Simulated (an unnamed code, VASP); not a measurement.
# ZnS in VASP and in the unnamed code

POSCAR

```
ZnS
1.0
    0.0000000000      2.7020000000      2.7020000000
    2.7020000000      0.0000000000      2.7020000000
    2.7020000000      2.7020000000      0.0000000000
Zn S
1 1
Direct
    0.7500000000      0.7500000000      0.7500000000
    0.0000000000      0.0000000000      0.0000000000
```

INCAR.step1

```
SYSTEM = ZnS
  PREC = Accurate
  ENCUT = 520
  EDIFF = 1E-5
  ISMEAR = -1
  SIGMA = 0.05
  LREAL = .FALSE.
  LASPH = .TRUE.
  NELM = 80
  ALGO = Normal
  ISIF = 2
  LWAVE = .TRUE.
  LCHARG = .FALSE.
  GGA = PE
  NBANDS = 16
```

INCAR.step2

```
SYSTEM = ZnS
  PREC = Accurate
  ENCUT = 520
  EDIFF = 1E-6
  ISMEAR = -1
  SIGMA = 0.05
  LREAL = .FALSE.
  LASPH = .TRUE.
  NELM = 80
  ALGO = Normal
  ISIF = 2
  LWAVE = .FALSE.
  LCHARG = .FALSE.
  GGA = PE
  LHFCALC = .TRUE.
  AEXX = 0.1
  HFSCREEN = 0.2
  PRECFOCK = Normal
  ISTART = 1
  NBANDS = 16
```

The input KPOINTS:

```
regular mesh
0
G
  5 5 5
  0 0 0
```

File input.yaml:

```yaml
crystal:
  lattice:
    - [0.0, 2.702, 2.702]
    - [2.702, 0.0, 2.702]
    - [2.702, 2.702, 0.0]
  atoms:
    - { symbol: Zn, position: [0.75, 0.75, 0.75] }
    - { symbol: S, position: [0.0, 0.0, 0.0] }
hamiltonian:
  xc: { exchange: pbe, correlation: pbe, exx: { coeff: 0.1, omega: 0.2 } }
  pseudopotentials: { kind: paw }
kpoints:
  mp_grid: { grid: [5, 5, 5] }
scf:
  occupations: { method: fermi_dirac, width: 0.05 }
output:
  forces: true
  stress: true
  eigenvalues: true
  write_density: true
  write_potential: true
  elf: true
  volumetric_format: npy
```

Alike in both runs: task single point; functional PBE-based screened hybrid with a share of 0.1 of exact exchange and HFSCREEN = 0.2; k mesh 5 × 5 × 5; occupations fermi-dirac, width 0.05 eV; no spin polarisation.

```csv
,VASP,unnamed code
version,VASP 6.6.1,unnamed code
potentials or method,"VASP PAW PBE potentials, release 64 (Zn, S)",unnamed-code PAW
plane-wave cutoff (eV),520,420
valence electrons in the cell,18,18
```

```tsv
	VASP	unnamed code	unnamed code less VASP
gap on the k mesh at the Fermi level (eV)	2.60	2.60	+0.001
least direct gap on the mesh (eV)	2.60	2.60	+0.001
pressure (GPa)	1.4	1.4	-0.05
```

VASP's potentials were made for PBE, not for PBE-based screened hybrid.

Noted on the unnamed code's run: odd divisions of the mesh miss points on the zone boundary, where band edges often lie, so the gap on the mesh can be too wide.

Run times:

|  | VASP | unnamed code |
| --- | --- | --- |
| wall time | not given | 11 s |
| run on | 1 core | 2 threads |
| processor | AMD EPYC 9R45 (Zen 5) | AMD EPYC 7R32 (Zen 2) |
| launch command | `mpirun -np 1 vasp_std > vasp.out` | `dft run input.yaml --threads 2 --pin off --max-ram 5632MiB --backend cpu --events-out ev --progress --plain --runs-dir out` |

Each time is that of a single run on a host shared with other jobs, which can slow it. A time includes anything else that the run computed. The unnamed code was a development build.
